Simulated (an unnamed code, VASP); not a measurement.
Two plane-wave programs on Be3CdS4

```
Be Cd S
1.0
     5.14994   -0.01668   -0.00872
    -0.01668    5.08897   -0.11275
    -2.57518   -2.64666    5.07920
Be Cd S
3 1 4
Direct
  0.72647 0.24995 0.47542
  0.25129 0.75932 0.49560
  0.49692 0.50211 0.00616
  0.98894 0.00002 0.00934
  0.58975 0.57282 0.74548
  0.14010 0.15027 0.71727
  0.42353 0.84494 0.27786
  0.88300 0.42056 0.27288
```

Change from the starting cell: cell x1, atoms moved at random (sigma 0.05 Å) and cell strained at random (1.5 %), then relaxed without symmetry.

Alike in both runs: task relaxation of cell and atoms; functional PBE; k mesh 4 × 4 × 4; occupations gaussian, width 0.1 eV; no spin polarisation.

|  | VASP | unnamed code |
| --- | --- | --- |
| version | VASP 6.6.1 | unnamed code |
| potentials or method | VASP PAW PBE potentials, release 64 (Be, Cd, S) | scalar-relativistic, plane waves, PAW |
| plane-wave cutoff (eV) | 600 | 420 |
| valence electrons in the cell | 42 | 50 |

|  | VASP | unnamed code | unnamed code less VASP |
| --- | --- | --- | --- |
| gap on the k mesh at the Fermi level, each at its own relaxed structure (eV) | 3.21 | 3.20 | -0.004 |
| relaxed volume (Å³/atom) | 16.92 | 16.91 | -0.014 |
| relaxed length of the cell vector where the two differ most in proportion (Å) | 5.170 | 5.168 | -0.0020 |

VASP's potentials hold 42 valence electrons a cell and the unnamed code's 50, so a difference there can come from the potentials and not from the codes.

Run times:

- unnamed code: 80 s of wall time on 1 thread of an AMD EPYC 7R43 (Zen 3), started by `dft run input.yaml --threads 1 --pin off --max-ram 2560MiB --backend cpu --events-out ev --progress --plain --runs-dir out`.

Each time is that of a single run on a host shared with other jobs, which can slow it. The unnamed code's time covers its whole relaxation, of 5 steps. The unnamed code was a development build. These times show the scale of the cost.
